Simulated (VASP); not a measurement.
# TiC in VASP: relaxation of the atoms with r2SCAN

Aim: the relaxation of the atoms of TiC with r2SCAN.

Program: VASP 6.6.1. These are calculated values, not measurements. Logs are shortened: lines on timing, memory, paths and dates and some standing lists are left out, and cuts for length are marked.

## Step 1: The cell of the first run

The cell holds a slab with vacuum, 8 atoms: a = 3.060 Å, b = 3.060 Å, c = 25.746 Å, α = 90.00°, β = 90.00°, γ = 120.00°.

## Step 2: Relaxation of the atoms, r2SCAN

File POSCAR:

```
TiC
1.0
    3.0603581490      0.0000000000      0.0000000000
   -1.5301790745      2.6503479017      0.0000000000
    0.0000000000      0.0000000000     25.7457018777
C Ti
4 4
Selective dynamics
Direct
    0.3333333333      0.6666666667      0.3301521955  F F F
    0.0000000000      0.0000000000      0.4272080838  F F F
    0.6666666667      0.3333333333      0.5242639721  T T T
    0.3333333333      0.6666666667      0.6213198603  T T T
    0.6666666667      0.3333333333      0.3786801397  F F F
    0.3333333333      0.6666666667      0.4757360279  F F F
    0.0000000000      0.0000000000      0.5727919162  T T T
    0.6666666667      0.3333333333      0.6698478045  T T T
```

File INCAR.step1:

```
SYSTEM = TiC
ALGO = Normal
DIPOL = 0.5 0.5 0.500
EDIFF = 1E-4
ENCUT = 520
GGA = PE
IDIPOL = 3
ISMEAR = 0
KPAR = 4
LASPH = .TRUE.
LCHARG = .FALSE.
LDIPOL = .TRUE.
LREAL = .FALSE.
LWAVE = .TRUE.
NELM = 60
PREC = Accurate
SIGMA = 0.1
```

File INCAR.step2:

```
SYSTEM = TiC
ALGO = Normal
DIPOL = 0.5 0.5 0.500
EDIFF = 1E-6
EDIFFG = -0.03
ENCUT = 520
IBRION = 2
IDIPOL = 3
ISIF = 2
ISMEAR = 0
ISTART = 1
KPAR = 4
LASPH = .TRUE.
LCHARG = .FALSE.
LDIPOL = .TRUE.
LMIXTAU = .TRUE.
LREAL = .FALSE.
LWAVE = .FALSE.
METAGGA = R2SCAN
NELM = 60
NSW = 90
PREC = Accurate
SIGMA = 0.1
```

File KPOINTS:

```
k-points
0
G
  12 12 1
  0 0 0
```

Potentials or basis: VASP PAW PBE potentials, release 64 (C, Ti_sv).

On the command line:

```sh
$ cat potpaw_PBE.64/C/POTCAR potpaw_PBE.64/Ti_sv/POTCAR > POTCAR
$ cp INCAR.step1 INCAR
$ mpirun -np 4 vasp_std > vasp.out
$ cp INCAR.step2 INCAR
$ mpirun -np 4 vasp_std > vasp.out
```

OUTCAR:

```text
SYSTEM = TiC
   EDIFF = 1E-6
   EDIFFG = -0.03
   ENCUT = 520
   IBRION = 2
   ISIF = 2
   ISMEAR = 0
   ISTART = 1
   LASPH = .TRUE.
   LREAL = .FALSE.
   METAGGA = R2SCAN
   NELM = 60
   NSW = 90
   PREC = Accurate

 ion  position               nearest neighbor table
   1  0.333  0.667  0.330-   5 2.16   5 2.16   5 2.16
   2  0.000  0.000  0.427-   5 2.16   6 2.16   5 2.16   6 2.16   5 2.16   6 2.16
   3  0.667  0.333  0.524-   7 2.16   7 2.16   7 2.16   6 2.16   6 2.16   6 2.16
   4  0.333  0.667  0.621-   7 2.16   7 2.16   7 2.16   8 2.16   8 2.16   8 2.16
   5  0.667  0.333  0.379-   2 2.16   2 2.16   2 2.16   1 2.16   1 2.16   1 2.16
   6  0.333  0.667  0.476-   2 2.16   2 2.16   2 2.16   3 2.16   3 2.16   3 2.16
   7  0.000  0.000  0.573-   4 2.16   3 2.16   4 2.16   3 2.16   4 2.16   3 2.16
   8  0.667  0.333  0.670-   4 2.16   4 2.16   4 2.16

  LATTYP: Found a hexagonal cell.
 ALAT       =     3.0603581490
 C/A-ratio  =     8.4126434307

  Lattice vectors:

 A1 = (   3.0603581490,   0.0000000000,   0.0000000000)
 A2 = (  -1.5301790745,   2.6503479017,   0.0000000000)
 A3 = (   0.0000000000,   0.0000000000,  25.7457018777)

Analysis of symmetry for initial positions (statically):
=====================================================================
 Subroutine PRICEL returns:
 Original cell was already a primitive cell.

 Routine SETGRP: Setting up the symmetry group for a
 hexagonal supercell.

 Subroutine GETGRP returns: Found  6 space group operations
 (whereof  6 operations were pure point group operations)
 out of a pool of 24 trial point group operations.

The static configuration has the point symmetry C_3v.

Analysis of symmetry for dynamics (positions and initial velocities):
=====================================================================
 Subroutine PRICEL returns:
 Original cell was already a primitive cell.

 Routine SETGRP: Setting up the symmetry group for a
 hexagonal supercell.

 Subroutine GETGRP returns: Found  6 space group operations
 (whereof  6 operations were pure point group operations)
 out of a pool of 24 trial point group operations.

The dynamic configuration has the point symmetry C_3v.

Analysis of constrained symmetry for selective dynamics:
=====================================================================
 Subroutine PRICEL returns:
 Original cell was already a primitive cell.

 Routine SETGRP: Setting up the symmetry group for a
 hexagonal supercell.

 Subroutine GETGRP returns: Found  6 space group operations
 (whereof  6 operations were pure point group operations)
 out of a pool of 24 trial point group operations.

The constrained configuration has the point symmetry C_3v.

 Subroutine INISYM returns: Found  6 space group operations
 (whereof  6 operations are pure point group operations),
 and found     1 'primitive' translations

----------------------------------------------------------------------------------------

                                     Primitive cell

  volume of cell :     208.8237

  direct lattice vectors                    reciprocal lattice vectors
     3.060358149  0.000000000  0.000000000     0.326759141  0.188654478  0.000000000
    -1.530179074  2.650347902  0.000000000     0.000000000  0.377308956  0.000000000
     0.000000000  0.000000000 25.745701878     0.000000000  0.000000000  0.038841435

  length of vectors
     3.060358149  3.060358149 25.745701878     0.377308956  0.377308956  0.038841435

  position of ions in fractional coordinates (direct lattice)
     0.333333333  0.666666667  0.330152195
     0.000000000  0.000000000  0.427208084
     0.666666667  0.333333333  0.524263972
     0.333333333  0.666666667  0.621319860
     0.666666667  0.333333333  0.378680140
     0.333333333  0.666666667  0.475736028
     0.000000000  0.000000000  0.572791916
     0.666666667  0.333333333  0.669847805

  ion indices of the primitive-cell ions
   primitive index   ion index
                 1           1
                 2           2
                 3           3
                 4           4
                 5           5
                 6           6
                 7           7
                 8           8

----------------------------------------------------------------------------------------

 KPOINTS: k-points

Automatic generation of k-mesh.
 Grid dimensions read from file:
 generate k-points for:   12   12    1

 Generating k-lattice:

  Cartesian coordinates                     Fractional coordinates (reciprocal lattice)
     0.027229928  0.015721207  0.000000000     0.083333333  0.000000000  0.000000000
     0.000000000  0.031442413  0.000000000     0.000000000  0.083333333  0.000000000
     0.000000000  0.000000000  0.038841435     0.000000000  0.000000000  1.000000000

  Length of vectors
     0.031442413  0.031442413  0.038841435

  Shift w.r.t. Gamma in fractional coordinates (k-lattice)
     0.000000000  0.000000000  0.000000000

 Subroutine IBZKPT returns following result:
 ===========================================

 Found     19 irreducible k-points:

 Following reciprocal coordinates:
            Coordinates               Weight
  0.000000  0.000000  0.000000      1.000000
  0.083333 -0.000000  0.000000      6.000000
  0.166667  0.000000  0.000000      6.000000
  0.250000  0.000000  0.000000      6.000000
  0.333333 -0.000000  0.000000      6.000000
  0.416667 -0.000000  0.000000      6.000000
[... 11 lines left out ...]
  0.333333  0.250000  0.000000     12.000000
  0.333333  0.333333  0.000000      2.000000
   k-points           NKPTS =     19   k-points in BZ     NKDIM =     19   number of bands    NBANDS=     38
   number of dos      NEDOS =    301   number of ions     NIONS =      8
   total plane-waves  NPLWV = 110592
   dimension x,y,z NGX =    24 NGY =   24 NGZ =  192
   dimension x,y,z NGXF=    48 NGYF=   48 NGZF=  384
   ions per type =               4   4
   NGX,Y,Z   is equivalent  to a cutoff of  13.04, 13.04, 12.40 a.u.
   NGXF,Y,Z  is equivalent  to a cutoff of  26.07, 26.07, 24.80 a.u.
 SYSTEM =  TiC
   PREC   = accura    normal or accurate (medium, high low for compatibility)
   ISTART =      1    job   : 0-new  1-cont  2-samecut
   ICHARG =      0    charge: 1-file 2-atom 10-const
   ISPIN  =      1    spin polarized calculation?
   LNONCOLLINEAR =      F non collinear calculations
   LSORBIT =      F    spin-orbit coupling
   LASPH  =      T    aspherical Exc in radial PAW
   ENCUT  =  520.0 eV  38.22 Ry    6.18 a.u.   5.69  5.69 47.87*2*pi/ulx,y,z
   NELM   =     60;   NELMIN=  2; NELMDL=  0     # of ELM steps
   EDIFF  = 0.1E-05   stopping-criterion for ELM
   LREAL  =      F    real-space projection
   EDIFFG = -.3E-01   stopping-criterion for IOM
   NSW    =     90    number of steps for IOM
   IBRION =      2    ionic relax: 0-MD 1-quasi-New 2-CG
   NFREE  =      1    steps in history (QN), initial steepest desc. (CG)
   ISIF   =      2    stress and relaxation
   ISYM   =      2    0-nonsym 1-usesym 2-fastsym
   POTIM  = 0.5000    time-step for ionic-motion
   TEBEG  =    0.0;   TEEND  =   0.0 temperature during run
   PSTRESS=    0.0 pullay stress
   NELECT =      64.0000    total number of electrons
   NUPDOWN=      -1.0000    fix difference up-down
   EMIN   =  10.00;   EMAX   =-10.00  energy-range for DOS
   EFERMI =   0.00;   METHOD = LEGACY
   ISMEAR =     0;   SIGMA  =   0.10  broadening in eV -4-tet -1-fermi 0-gaus
   EFERMI_NEDOS =   21; number of points for ismear=-14 and -15
   IALGO  =     38    algorithm
   IMIX   =      4    mixing-type and parameters
     AMIX     =   0.40;   BMIX     =  1.00
     AMIX_MAG =   1.60;   BMIX_MAG =  1.00
  volume/ion in A,a.u.               =      26.10       176.15
  Fermi-wavevector in a.u.,A,eV,Ry     =   1.103761  2.085805 16.575805  1.218287
  Thomas-Fermi vector in A             =   2.240223
   LORBIT       =      0    0 simple, 1 ext, 2 COOP (PROOUT), +10 PAW based schemes
   METAGGA = R2SCAN    functional components
   LHFCALC =     F    Hartree Fock is set to
   AEXX    =    0.0000 exact exchange contribution
   IVDW    =     0    specifies the selected vdW correction
   LEPSILON=     F    determine dielectric tensor
   LRPA    =     F    only Hartree local field effects (RPA)
 conjugate gradient relaxation of ions
 non-spin polarized calculation
 Gauss-broadening in eV      SIGMA  =   0.10
  energy-cutoff  :      520.00
  volume of cell :      208.82
 maximum number of plane-waves:      5654
 NGX is ok and might be reduce to    24

--------------------------------------- Ionic step        1  -------------------------------------------

 number of electron      63.9999985 magnetization

 Free energy of the ion-electron system (eV)
  ---------------------------------------------------
  ext. energy  EPLUGINS =         0.00000000
  ---------------------------------------------------
  free energy    TOTEN  =       -93.03909934 eV

  energy without entropy =      -93.01908453  energy(sigma->0) =      -93.02909193

------------------------ aborting loop because EDIFF is reached ----------------------------------------

  FORCE on cell =-STRESS in cart. coord.  units (eV):
  Direction    XX          YY          ZZ          XY          YZ          ZX
  --------------------------------------------------------------------------------------
  -------------------------------------------------------------------------------------
  Total       -1.8939124     -1.8939124     -3.6710111     -0.0000000      0.0000000      0.0000000
  in kB      -14.5308358    -14.5308358    -28.1654314     -0.0000000      0.0000000      0.0000000
  external PRESSURE =     -19.0757010 kB  Pullay stress =       0.0000000 kB
[... 321 lines left out ...]
  energy  without entropy=      -93.2202843163  energy(sigma->0) =      -93.23299145

--------------------------------------- Ionic step        9  -------------------------------------------

 number of electron      63.9999983 magnetization

 dipolmoment           0.000000      0.000000     -0.094522 electrons x Angstroem

 Free energy of the ion-electron system (eV)
  ---------------------------------------------------
  ext. energy  EPLUGINS =         0.00000000
  ---------------------------------------------------
  free energy    TOTEN  =       -93.24632444 eV

  energy without entropy =      -93.22086867  energy(sigma->0) =      -93.23359655

 E-fermi :   0.3043     XC(G=0):  -6.0811

 val. band max:        0.3011582950   @ k =   0.0000   0.0000   0.0000
 cond. band min:       0.3713633038   @ k =   0.3333   0.0833   0.0000
 fundamental gap:      0.0702050088
 Fermi energy:         0.3043367658

 k-point     1 :       0.0000    0.0000    0.0000
  band No.  band energies     occupation
      1     -58.9835      2.00000
      2     -58.8206      2.00000
      3     -58.7394      2.00000
      4     -58.2917      2.00000
      5     -34.4559      2.00000
      6     -34.1664      2.00000
[... 768 lines left out ...]
     37       2.8703      0.00000
     38       2.9667      0.00000

------------------------ aborting loop because EDIFF is reached ----------------------------------------

 vacuum level on the upper side and lower side of the slab       (xc-potential included)        -0.980         1.079

  FORCE on cell =-STRESS in cart. coord.  units (eV):
  Direction    XX          YY          ZZ          XY          YZ          ZX
  --------------------------------------------------------------------------------------
  -------------------------------------------------------------------------------------
  Total       -0.2542263     -0.2542263     -1.5329227     -0.0000000      0.0000000      0.0000000
  in kB       -1.9505237     -1.9505237    -11.7611819     -0.0000000      0.0000000      0.0000000
  external PRESSURE =      -5.2207431 kB  Pullay stress =       0.0000000 kB

 VOLUME and BASIS-vectors are now :
 -----------------------------------------------------------------------------
  energy-cutoff  :      520.00
  volume of cell :      208.82
      direct lattice vectors                 reciprocal lattice vectors
     3.060358149  0.000000000  0.000000000     0.326759141  0.188654478  0.000000000
    -1.530179074  2.650347902  0.000000000     0.000000000  0.377308956  0.000000000
     0.000000000  0.000000000 25.745701878     0.000000000  0.000000000  0.038841435
[... 14 lines left out ...]
  FREE ENERGIE OF THE ION-ELECTRON SYSTEM (eV)
  ---------------------------------------------------
  free  energy   TOTEN  =       -93.2463244376 eV

  energy  without entropy=      -93.2208686697  energy(sigma->0) =      -93.23359655

 reached required accuracy - stopping structural energy minimisation

 vacuum level on the upper side and lower side of the slab         5.119         7.223
```

Run time: 21 min. Hardware: 4 MPI ranks of Intel Xeon 6975P-C (Granite Rapids), shared host; peak memory 0.46 GiB.

Results:

| Property | Result |
| --- | --- |
| Free energy | -93.2463 eV |
| Energy gained by relaxing | 25.9 meV/atom |
| Ionic steps | 9 |
| Band gap on the k mesh | zero (bands 32 and 33 overlap by 0.64 eV) |

Step by step:
| step | energy change (eV) | largest force on free atoms (eV/Å) | pressure (GPa) |
| --- | --- | --- | --- |
| 1 | 0.0000 | 1.9592 | -1.91 |
| 2 | -0.1965 | 0.3396 | -1.05 |
| 3 | -0.2010 | 0.3155 | -0.85 |
| 4 | -0.2053 | 0.0871 | -0.76 |
| 5 | -0.2053 | 0.0877 | -0.76 |
| 6 | -0.2059 | 0.0532 | -0.71 |
| 7 | -0.2061 | 0.0756 | -0.67 |
| 8 | -0.2066 | 0.0558 | -0.63 |
| 9 | -0.2072 | 0.0239 | -0.52 |

Final structure:
```
C Ti
1.0
     3.06036    0.00000    0.00000
    -1.53018    2.65035    0.00000
     0.00000    0.00000   25.74570
C Ti
4 4
Cartesian
  0.0000 1.7669 8.5000
  0.0000 0.0000 10.9988
  1.5302 0.8834 13.5019
  0.0000 1.7669 16.0774
  1.5302 0.8834 9.7494
  0.0000 1.7669 12.2482
  -1.5302 2.6503 14.7008
  1.5302 0.8834 17.1178
```

Caveat: the PAW data sets were made with another functional, which shifts forces and pressure a little.

The gap in the log of VASP goes by the Fermi energy; the results here count the filled bands.